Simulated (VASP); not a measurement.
Input of a VASP 6.6.1 run:

The input POSCAR:

```
ZnO
1.0
    0.0000000000      2.1337703864      2.1337703864
    2.1337703864      0.0000000000      2.1337703864
    2.1337703864      2.1337703864      0.0000000000
Zn O
1 1
Direct
    0.0000000000      0.0000000000      0.0000000000
    0.5000000000      0.5000000000      0.5000000000
```

File INCAR.step1:

```
SYSTEM = ZnO
PREC = Accurate ; ENCUT = 520
EDIFF = 1E-5 ; ISMEAR = 0
SIGMA = 0.01 ; LREAL = .FALSE.
LASPH = .TRUE. ; NELM = 120
ALGO = Normal ; ISIF = 2
LWAVE = .TRUE. ; GGA = PE
NBANDS = 16 ; GGA_COMPAT = .FALSE.
KPAR = 4
```

The input INCAR.step2:

```
SYSTEM = ZnO
PREC = Accurate ; ENCUT = 520
EDIFF = 1E-6 ; ISMEAR = 0
SIGMA = 0.01 ; LREAL = .FALSE.
LASPH = .TRUE. ; NELM = 120
ALGO = Normal ; ISIF = 2
LWAVE = .FALSE. ; LCHARG = .TRUE.
GGA = PE ; LHFCALC = .TRUE.
HFSCREEN = 0.2079 ; PRECFOCK = Normal
LVHAR = .TRUE. ; ISTART = 1
NBANDS = 16 ; GGA_COMPAT = .FALSE.
KPAR = 4
```

The input KPOINTS:

```
Automatic mesh
0
G
  8 8 8
  0 0 0
```

Potentials or basis: VASP PAW PBE potentials, release 64 (Zn, O).

The run is started by

```console
$ cat potpaw_PBE.64/Zn/POTCAR potpaw_PBE.64/O/POTCAR > POTCAR
$ cp INCAR.step1 INCAR
$ mpirun -np 4 vasp_std > vasp.out
$ cp INCAR.step2 INCAR
$ mpirun -np 4 vasp_std > vasp.out
```

(1) Predict the pressure.

(2) Predict the band gap on the k mesh.

Answers

(1) 2.4 GPa.

(2) 2.67 eV (least direct gap 3.91 eV).

Caveat: the structure was generated, so it needn't be the stable form of ZnO; the PAW data sets were made with another functional, which shifts forces and pressure a little.

Cost: a run of the HSE06 single point behind this (2 atoms in its input) took 31 min of wall time on 4 MPI ranks of Intel Xeon Platinum 8259CL (Skylake/Cascade Lake). The host was shared with other jobs.
